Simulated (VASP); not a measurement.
Input of a VASP 6.6.1 run:

Contents of INCAR:

```
PREC = Accurate
ENCUT = 500
EDIFF = 1E-6
ISMEAR = 0
SIGMA = 0.2
LREAL = False
LASPH = True
NELM = 120
ALGO = Normal
ISIF = 2
LWAVE = False
LCHARG = False
GGA = PE
NBANDS = 26
GGA_COMPAT = False
```

The input KPOINTS:

```
regular mesh
0
Gamma
  3 3 3
```

Contents of POSCAR:

```
Si4Se3
1.0
    3.5341801887      2.0404598819      3.5226465194
   -3.5341801887      2.0404598819      3.5226465194
    0.0000000000     -4.0809197681      3.5226465169
Si Se
4 3
Direct
    0.5000000000      0.5000000000      0.5000000000
    0.0000000000      0.0000000000      0.5000000000
    0.5000000000      0.0000000000      0.0000000000
    0.0000000000      0.5000000000      0.0000000000
    0.5000000000      0.5000000000      0.0000000000
    0.0000000000      0.5000000000      0.5000000000
    0.5000000000      0.0000000000      0.5000000000
```

Potentials or basis: VASP PAW PBE potentials, release 64 (Si, Se).

Command:

```console
$ cat potpaw_PBE.64/Si/POTCAR potpaw_PBE.64/Se/POTCAR > POTCAR
$ mpirun -np 1 vasp_std > vasp.out
```

Question: Predict the band gap on the k mesh.

Answer: 0.15 eV (least direct gap 0.58 eV).

Question: Predict the pressure.

Answer: 0.1 GPa.

Stress tensor (GPa, compression positive):
```
 0.38  0.00  0.00
 0.00  0.38  0.00
 0.00  0.00 -0.42
```

A k mesh can miss the band edges.

The PBE single point behind this (7 atoms in its input) took 42 s (wall time) on one MPI rank of Intel Xeon 8259CL. The host was shared with other jobs.
